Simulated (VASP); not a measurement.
Here is a VASP 6.6.1 calculation.

Contents of INCAR:

```
SYSTEM = ScAl3
PREC = Accurate ; ENCUT = 520
EDIFF = 1E-6 ; ISMEAR = 0
SIGMA = 0.1 ; LREAL = Auto
LASPH = .TRUE. ; NELM = 80
ALGO = Normal ; ISIF = 2
LWAVE = .FALSE. ; LCHARG = .FALSE.
GGA = PS ; NBANDS = 54
```

The input KPOINTS:

```
regular mesh
0
G
  8 8 2
  0 0 0
```

File POSCAR:

```
ScAl3
1.0
    4.0712986158      0.0000000000      0.0000000000
    0.0000000000      4.0712986158      0.0000000000
    0.0000000000      0.0000000000     16.9107094153
Sc Al
4 12
Direct
    0.0000000000      0.0000000000      0.0058572601
    0.0000000000      0.0000000000      0.2441427399
    0.5000000000      0.5000000000      0.5058572601
    0.5000000000      0.5000000000      0.7441427399
    0.5000000000      0.0000000000      0.1250000000
    0.0000000000      0.5000000000      0.1250000000
    0.5000000000      0.5000000000     -0.0010666036
    0.5000000000      0.0000000000      0.3750000000
    0.0000000000      0.5000000000      0.3750000000
    0.5000000000      0.5000000000      0.2510666036
    0.0000000000      0.0000000000      0.4989333964
    0.5000000000      0.0000000000      0.6250000000
    0.0000000000      0.5000000000      0.6250000000
    0.0000000000      0.0000000000      0.7510666036
    0.5000000000      0.0000000000      0.8750000000
    0.0000000000      0.5000000000      0.8750000000
```

Potentials or basis: VASP PAW PBE potentials, release 64 (Sc_sv, Al).

Run with:

```bash
$ cat potpaw_PBE.64/Sc_sv/POTCAR potpaw_PBE.64/Al/POTCAR > POTCAR
$ mpirun -np 1 vasp_std > vasp.out
```

(1) Predict the pressure.

(2) What does it give for the largest force?

(3) Predict the band gap on the k mesh.

Answers

(1) -1.7 GPa.

(2) 0.006 eV/Å.

(3) zero (bands 40 and 41 overlap by 1.99 eV).

Caveat: the PAW data sets were made with another functional, which shifts forces and pressure a little.

The PBEsol single point behind this (16 atoms in its input) took 4.6 min of wall time on one MPI rank of Intel Xeon 6975P-C (Granite Rapids). The host was shared, so the time is rough.
